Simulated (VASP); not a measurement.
Write the native input for VASP 6.6.1 that does the following.

| Quantity | Value |
| --- | --- |
| Task | single point |
| Functional | LDA |
| Potentials or basis | VASP PAW LDA potentials, release 64 (Li_sv, Nb_sv, O) |
| Cutoff | 520 eV |
| k mesh | 6 × 6 × 6 |
| Occupations | gaussian, width 0.05 eV |
| Spin | no spin polarisation |
| Dipole correction | no |
| Further INCAR settings | ALGO = Normal; EDIFF = 1e-06; NBANDS = 45 |

The structure of LiNbO3 lies in POSCAR:

```
LiNbO3
1.0
    2.5728411689      1.4854305414      4.2502102272
   -2.5728411689      1.4854305414      4.2502102272
    0.0000000000     -2.9708610829      4.2502102272
Li Nb O
2 2 6
Direct
    0.3567148015      0.3567148015      0.3567148015
    0.6432851985      0.6432851985      0.6432851985
    0.1441166009      0.1441166009      0.1441166009
    0.8558833991      0.8558833991      0.8558833991
    0.5602157306      0.9564037440      0.2200140673
    0.2200140673      0.5602157306      0.9564037440
    0.9564037440      0.2200140673      0.5602157306
    0.4397842694      0.0435962560      0.7799859327
    0.7799859327      0.4397842694      0.0435962560
    0.0435962560      0.7799859327      0.4397842694
```

This cell differs from its parent crystal: strain +0.000 along x and y, -0.080 along z.

These files were run (other wordings do the same):

INCAR

```
SYSTEM = LiNbO3
PREC = Accurate ; ENCUT = 520
EDIFF = 1E-6 ; ISMEAR = 0
SIGMA = 0.05 ; LREAL = .FALSE.
LASPH = .TRUE. ; NELM = 60
ALGO = Normal ; ISIF = 2
LWAVE = .FALSE. ; LCHARG = .TRUE.
LELF = .TRUE. ; LVHAR = .TRUE.
NBANDS = 45
```

KPOINTS

```
Automatic mesh
0
G
  6 6 6
  0 0 0
```

Potentials or basis: VASP PAW LDA potentials, release 64 (Li_sv, Nb_sv, O).

Run with:

```sh
$ cat potpaw_LDA.64/Li_sv/POTCAR potpaw_LDA.64/Nb_sv/POTCAR potpaw_LDA.64/O/POTCAR > POTCAR
$ mpirun -np 1 vasp_std > vasp.out
```

Results of the run:

```json
{"Largest force": "1.710 eV/Å", "Band gap on the k mesh": "3.80 eV (least direct gap 3.99 eV)"}
```

Caveat: the cell differs from its parent crystal (strain +0.000 along x and y, -0.080 along z); forces of over 1 eV/Å act on the atoms, so gaps and moduli don't describe the material at rest.

Wall time 5.8 min on 1 thread of Intel Xeon 8259CL (shared host), peak memory 0.29 GiB.
